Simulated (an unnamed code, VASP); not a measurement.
As: VASP beside the unnamed code

Contents of POSCAR:

```
As
1.0
    4.5664000000      0.0000000000      0.0000000000
   -2.2832000000      3.9546200000      0.0000000000
    0.0000000000      0.0000000000      2.8337400000
As
2
Direct
    0.3333300000      0.6666700000      0.0000000000
    0.6666700000      0.3333300000      0.0000000000
```

The input INCAR.step1:

```
ALGO = Normal
EDIFF = 1E-5
ENCUT = 520
GGA = PE
ISIF = 2
ISMEAR = -1
LASPH = True
LCHARG = False
LREAL = False
LWAVE = True
NBANDS = 12
NELM = 80
PREC = Accurate
SIGMA = 0.05
```

INCAR.step2

```
AEXX = 0.25
ALGO = Normal
EDIFF = 1E-7
ENCUT = 520
GGA = PS
HFSCREEN = 0.207
ISIF = 2
ISMEAR = -1
ISTART = 1
LASPH = True
LCHARG = False
LHFCALC = True
LREAL = False
LWAVE = False
NBANDS = 12
NELM = 80
PREC = Accurate
PRECFOCK = Normal
SIGMA = 0.05
```

File KPOINTS:

```
k-points
0
Gamma
  4 4 5
```

File input:

```
crystal:
  lattice:
    - [4.5664, 0.0, 0.0]
    - [-2.2832, 3.95462, 0.0]
    - [0.0, 0.0, 2.83374]
  atoms:
    - { symbol: As, position: [0.33333, 0.66667, 0.0] }
    - { symbol: As, position: [0.66667, 0.33333, 0.0] }
hamiltonian:
  xc:
    exchange: hjs_pbesol
    correlation: pbesol
    exx: { coeff: 0.25, omega: 0.207 }
  pseudopotentials: { kind: paw }
kpoints:
  mp_grid: { grid: [4, 4, 5] }
  band_path:
    path:
      - [[0.0, 0.0, 0.0], [0.5, 0.0, 0.0], [0.3333333333, 0.3333333333, 0.0], [0.0, 0.0, 0.0], [0.0, 0.0, 0.5], [0.5, 0.0, 0.5], [0.3333333333, 0.3333333333, 0.5], [0.0, 0.0, 0.5]]
      - [[0.5, 0.0, 0.5], [0.5, 0.0, 0.0]]
      - [[0.3333333333, 0.3333333333, 0.0], [0.3333333333, 0.3333333333, 0.5]]
    npoints: 4
scf:
  occupations: { method: fermi_dirac, width: 0.05 }
  n_extra_bands: 6
output:
  forces: true
  stress: true
  eigenvalues: true
  fatbands: false
```

Alike in both runs: functional PBEsol-based screened hybrid with a share of 0.25 of exact exchange and HFSCREEN = 0.207; k mesh 4 × 4 × 5; occupations fermi-dirac, width 0.05 eV; no spin polarisation.

```csv
,VASP,unnamed code
version,VASP 6.6.1,unnamed code
potentials or method,"VASP PAW PBE potentials, release 64 (As)",unnamed-code PAW
plane-wave cutoff (eV),520,420
valence electrons in the cell,10,30
task,single point,band structure
```

The unnamed code gave:

- gap on the k mesh at the Fermi level (eV): none
- pressure (GPa): -4.4
- traceless stress, the component that is largest in VASP (GPa): 5.90

Q: What did VASP give for the same quantities?

A: gap on the k mesh at the Fermi level (eV): none; pressure (GPa): -4.7; traceless stress, the component that is largest in VASP (GPa): 5.84.

VASP's potentials were made for PBE, not for PBEsol-based screened hybrid. A gap of «none» marks a metal or a gap that the smearing closes. With one functional, cell and mesh, what is left measures potentials, basis and numerics. VASP's potentials hold 10 valence electrons a cell and the unnamed code's 30, so a difference there can come from the potentials and not from the codes.

The k mesh is coarse, so the values compare programs but aren't converged.

How long it took:

|  | VASP | unnamed code |
| --- | --- | --- |
| wall time | not given | 24 s |
| run on | 1 core | 2 threads |
| processor | Intel Xeon Platinum 8488C (Sapphire Rapids) | AMD EPYC 7R13 (Zen 3) |
| GPUs | none | 1 NVIDIA H100 GPU |
| launch command | `mpirun -np 1 vasp_std > vasp.out` | not recorded |

Each run was timed once on a shared host, so it is rough. A time includes anything else that the run computed. The unnamed code was a development build.
